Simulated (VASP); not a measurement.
# PtS2 in VASP: single point with PBE

Aim: the single point of PtS2 with PBE.

Everything below comes from runs of VASP 6.6.1. Logs are shortened: lines on timing, memory, paths and dates and some standing lists are left out, and cuts for length are marked.

## 1. The cell of the first run

The cell holds a sheet with vacuum, 3 atoms: a = 3.543 Å, b = 3.543 Å, c = 20.460 Å, α = 90.00°, β = 90.00°, γ = 120.00°.

## 2. Single point, PBE

INCAR

```
SYSTEM = PtS2
PREC     = Accurate       ! precision mode
ENCUT    = 400            ! plane-wave cutoff, eV
EDIFF    = 1E-6           ! SCF threshold, eV
ISMEAR   = 0              ! smearing method
SIGMA    = 0.01           ! smearing width, eV
LREAL    = .False.        ! projectors in reciprocal space
LASPH    = .True.         ! aspherical terms in the spheres
NELM     = 120            ! most SCF steps
ALGO     = Normal         ! electronic algorithm
ISIF     = 2              ! what is computed and relaxed
LWAVE    = .False.        ! write WAVECAR
LCHARG   = .False.        ! write CHGCAR
LDIPOL   = .True.       
IDIPOL   = 3            
DIPOL    = 0.5 0.5 0.500
GGA      = PE             ! functional
NBANDS   = 18             ! bands
GGA_COMPAT= .False.      
NELMDL   = -8
```

KPOINTS

```
Automatic mesh
0
Gamma
  12 12 1
  0 0 0
```

POSCAR

```
PtS2
1.0
    3.5430000000      0.0000000000      0.0000000000
   -1.7715000000      3.0683280056      0.0000000000
    0.0000000000      0.0000000000     20.4600000000
S Pt
2 1
Direct
    0.6666666667      0.3333333333      0.4398826979
    0.3333333333      0.6666666667      0.5601173021
    0.0000000000      0.0000000000      0.5000000000
```

Potentials or basis: VASP PAW PBE potentials, release 64 (S, Pt).

Started as:

```sh
> cat potpaw_PBE.64/S/POTCAR potpaw_PBE.64/Pt/POTCAR > POTCAR
> mpirun -np 1 vasp_std > vasp.out
```

OUTCAR:

```text
SYSTEM = PtS2
   PREC = Accurate
   ENCUT = 400
   EDIFF = 1E-6
   ISMEAR = 0
   LREAL = .False.
   LASPH = .True.
   NELM = 120
   ISIF = 2
   GGA = PE
   NELMDL = -8

 ion  position               nearest neighbor table
   1  0.667  0.333  0.440-   3 2.39   3 2.39   3 2.39
   2  0.333  0.667  0.560-   3 2.39   3 2.39   3 2.39
   3  0.000  0.000  0.500-   1 2.39   2 2.39   2 2.39   1 2.39   1 2.39   2 2.39

  LATTYP: Found a hexagonal cell.
 ALAT       =     3.5430000000
 C/A-ratio  =     5.7747671465

  Lattice vectors:

 A1 = (   3.5430000000,   0.0000000000,   0.0000000000)
 A2 = (  -1.7715000000,   3.0683280056,   0.0000000000)
 A3 = (   0.0000000000,   0.0000000000,  20.4600000000)

Analysis of symmetry for initial positions (statically):
=====================================================================
 Subroutine PRICEL returns:
 Original cell was already a primitive cell.

 Routine SETGRP: Setting up the symmetry group for a
 hexagonal supercell.

 Subroutine GETGRP returns: Found 12 space group operations
 (whereof 12 operations were pure point group operations)
 out of a pool of 24 trial point group operations.

The static configuration has the point symmetry D_3d.

Analysis of symmetry for dynamics (positions and initial velocities):
=====================================================================
 Subroutine PRICEL returns:
 Original cell was already a primitive cell.

 Routine SETGRP: Setting up the symmetry group for a
 hexagonal supercell.

 Subroutine GETGRP returns: Found 12 space group operations
 (whereof 12 operations were pure point group operations)
 out of a pool of 24 trial point group operations.

The dynamic configuration has the point symmetry D_3d.

 Subroutine INISYM returns: Found 12 space group operations
 (whereof 12 operations are pure point group operations),
 and found     1 'primitive' translations

----------------------------------------------------------------------------------------

                                     Primitive cell

  volume of cell :     222.4224

  direct lattice vectors                    reciprocal lattice vectors
     3.543000000  0.000000000  0.000000000     0.282246684  0.162955199  0.000000000
    -1.771500000  3.068328006  0.000000000     0.000000000  0.325910398  0.000000000
     0.000000000  0.000000000 20.460000000     0.000000000  0.000000000  0.048875855

[... 76 lines left out ...]
   LASPH  =      T    aspherical Exc in radial PAW
   ENCUT  =  400.0 eV  29.40 Ry    5.42 a.u.   5.78  5.78 33.37*2*pi/ulx,y,z
   NELM   =    120;   NELMIN=  2; NELMDL= -8     # of ELM steps
   EDIFF  = 0.1E-05   stopping-criterion for ELM
   LREAL  =      F    real-space projection
[... 7 lines left out ...]
   TEBEG  =    0.0;   TEEND  =   0.0 temperature during run
   PSTRESS=    0.0 pullay stress
   NELECT =      22.0000    total number of electrons
   NUPDOWN=      -1.0000    fix difference up-down
   EMIN   =  10.00;   EMAX   =-10.00  energy-range for DOS
   EFERMI =   0.00;   METHOD = LEGACY
   ISMEAR =     0;   SIGMA  =   0.01  broadening in eV -4-tet -1-fermi 0-gaus
   EFERMI_NEDOS =   21; number of points for ismear=-14 and -15
   IALGO  =     38    algorithm
   IMIX   =      4    mixing-type and parameters
     AMIX     =   0.40;   BMIX     =  1.00
     AMIX_MAG =   1.60;   BMIX_MAG =  1.00
  volume/ion in A,a.u.               =      74.14       500.33
  Fermi-wavevector in a.u.,A,eV,Ry     =   0.757105  1.430721  7.798971  0.573208
  Thomas-Fermi vector in A             =   1.855376
   LORBIT       =      0    0 simple, 1 ext, 2 COOP (PROOUT), +10 PAW based schemes
   GGA     = PE    functional components
   LHFCALC =     F    Hartree Fock is set to
   AEXX    =    0.0000 exact exchange contribution
   IVDW    =     0    specifies the selected vdW correction
   LEPSILON=     F    determine dielectric tensor
   LRPA    =     F    only Hartree local field effects (RPA)
 non-spin polarized calculation
 Gauss-broadening in eV      SIGMA  =   0.01
  energy-cutoff  :      400.00
  volume of cell :      222.42
 maximum number of plane-waves:      4065
 NGX is ok and might be reduce to    24

 number of electron      21.9999990 magnetization

 dipolmoment           0.000000      0.000000      0.000000 electrons x Angstroem

 Free energy of the ion-electron system (eV)
  ---------------------------------------------------
  ext. energy  EPLUGINS =         0.00000000
  ---------------------------------------------------
  free energy    TOTEN  =       -15.45075580 eV

  energy without entropy =      -15.45075580  energy(sigma->0) =      -15.45075580

 E-fermi :  -3.2298     XC(G=0):  -3.2233

 val. band max:       -3.3250365937   @ k =   0.1667   0.1667   0.0000
 cond. band min:      -1.5003176839   @ k =   0.2500  -0.0000   0.0000
 fundamental gap:      1.8247189098
 Fermi energy:        -3.2298471542

 k-point     1 :       0.0000    0.0000    0.0000
  band No.  band energies     occupation
      1     -17.4118      2.00000
      2     -15.1505      2.00000
      3      -8.9331      2.00000
      4      -8.9331      2.00000
      5      -8.6027      2.00000
      6      -6.2293      2.00000
[... 376 lines left out ...]
      5      -8.5317      2.00000
      6      -6.7990      2.00000
[... 10 lines left out ...]
     17       6.1256      0.00000
     18       6.2106      0.00000

------------------------ aborting loop because EDIFF is reached ----------------------------------------

 vacuum level on the upper side and lower side of the slab       (xc-potential included)        -0.263        -0.263

  FORCE on cell =-STRESS in cart. coord.  units (eV):
  Direction    XX          YY          ZZ          XY          YZ          ZX
  --------------------------------------------------------------------------------------
  -------------------------------------------------------------------------------------
  Total        0.9314442      0.9314442      0.3882839      0.0000000      0.0000000      0.0000000
  in kB        6.7094800      6.7094800      2.7969285      0.0000000      0.0000000      0.0000000
  external PRESSURE =       5.4052962 kB  Pullay stress =       0.0000000 kB

 VOLUME and BASIS-vectors are now :
 -----------------------------------------------------------------------------
  energy-cutoff  :      400.00
  volume of cell :      222.42
      direct lattice vectors                 reciprocal lattice vectors
     3.543000000  0.000000000  0.000000000     0.282246684  0.162955199  0.000000000
    -1.771500000  3.068328006  0.000000000     0.000000000  0.325910398  0.000000000
     0.000000000  0.000000000 20.460000000     0.000000000  0.000000000  0.048875855

 POSITION                                       TOTAL-FORCE (eV/Angst)
 -----------------------------------------------------------------------------------
      1.77150      1.02278      9.00000        -0.000000     -0.000000     -0.171696
     -0.00000      2.04555     11.46000         0.000000      0.000000      0.171696
      0.00000      0.00000     10.23000        -0.000000      0.000000      0.000000
 -----------------------------------------------------------------------------------
    total drift:                               -0.000000      0.000000     -0.000000

  FREE ENERGIE OF THE ION-ELECTRON SYSTEM (eV)
  ---------------------------------------------------
  free  energy   TOTEN  =       -15.4507557967 eV

  energy  without entropy=      -15.4507557967  energy(sigma->0) =      -15.45075580

 vacuum level on the upper side and lower side of the slab         2.767         2.767
```

stdout:

```text
POSCAR found type information on POSCAR S Pt
 POSCAR found :  2 types and       3 ions
 scaLAPACK will be used
 LDA part: xc-table for (Slater+PW92), standard interpolation
 POSCAR, INCAR and KPOINTS ok, starting setup
 FFT: planning ... GRIDC
 FFT: planning ... GRID_SOFT
 FFT: planning ... GRID
 WAVECAR not read
 entering main loop
```

It took 63 s on 1 thread of Intel Xeon 8481C, shared host; peak memory 0.27 GiB.

What came out:

```
Free energy            : -15.4508 eV
Largest force          : 0.172 eV/Å
Band gap on the k mesh : 1.82 eV (least direct gap 1.97 eV)
```

Forces in eV/Å, atoms in the order of the input:
```
S    0.000  0.000 -0.172
S    0.000  0.000  0.172
Pt   0.000  0.000  0.000
```

Levels at points of the mesh, in eV from the valence-band top:
```
           k point  band 9  band 10  band 11  band 12  band 13  band 14
(0.00, 0.00, 0.00)   -0.69    -0.25    -0.25     3.28     3.28     5.44
(0.50, 0.00, 0.00)   -2.00    -1.69    -1.42     2.90     3.05     5.58
```

Caveat: spin-orbit coupling is left out, which moves the levels of the heavy elements.
